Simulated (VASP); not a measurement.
**RbHoBr4: vibrations by perturbation theory with PBE**

RbHoBr4:

```
Rb Ho Br
1.0
     5.52703    0.00000    0.00000
     0.00000    5.52703    0.00000
     0.00000    0.00000    9.08168
Rb Ho Br
1 1 4
Cartesian
  0.0000 0.0000 0.0000
  2.7635 2.7635 4.5408
  2.7635 2.7635 7.3013
  2.7635 2.7635 1.7803
  2.7635 0.0000 4.5408
  0.0000 2.7635 4.5408
```

- Program: VASP 6.6.1
- Task: vibrations by perturbation theory
- Functional: PBE
- Potentials or basis: VASP PAW PBE potentials, release 64 (Rb_sv, Ho_3, Br), 4f in core
- Cutoff: 500 eV
- k mesh: 4 × 4 × 4
- Occupations: gaussian, width 0.01 eV
- Spin: no spin polarisation
- Dipole correction: no
- Further INCAR settings: ALGO = Normal; EDIFF = 1e-08; IBRION = 8; NSW = 1

The electronic dielectric tensor (diagonal) is 2.84, 2.84, 2.75 and the born charges (mean of the diagonal) is Rb +1.35; Ho +4.07; Br -1.25, -1.46 (each value once) e. The highest phonon frequency at Γ, LO-TO splitting left out is 169 cm⁻¹ and the most unstable mode is 34i cm⁻¹.

Phonon frequencies in cm⁻¹ (negative: imaginary):
```
              q point                                                frequencies
(0.000, 0.000, 0.000)  -34 -34 -20 0 0 0 28 28 34 38 38 48 48 63 157 162 169 169
```

Electronic dielectric tensor:
```
2.84 0.00 0.00
0.00 2.84 0.00
0.00 0.00 2.75
```

Born effective charge tensors (e):
atom 1, Rb
```
1.32 0.00 0.00
0.00 1.32 0.00
0.00 0.00 1.41
```
atom 2, Ho
```
4.38 0.00 0.00
0.00 4.38 0.00
0.00 0.00 3.44
```
atom 3, Br
```
-0.88  0.00  0.00
 0.00 -0.88  0.00
 0.00  0.00 -1.98
```
atom 4, Br
```
-0.88  0.00  0.00
 0.00 -0.88  0.00
 0.00  0.00 -1.98
```
atom 5, Br
```
-0.54  0.00  0.00
 0.00 -3.40  0.00
 0.00  0.00 -0.44
```
atom 6, Br
```
-3.40  0.00  0.00
 0.00 -0.54  0.00
 0.00  0.00 -0.44
```

Run time: 25 min on 4 MPI ranks on Intel(R) Xeon(R) 6975P-C (Granite Rapids), with other jobs on the host, peak memory 1 GiB a rank.

Caveat: some modes are imaginary; spin-orbit coupling is left out, which moves the levels of the heavy elements; the 4f electrons are frozen in the core, so they carry no moment and show no levels; the run has no spin polarisation. Spin polarisation is off, so any magnetic state and its effect on volume and gap are missing.
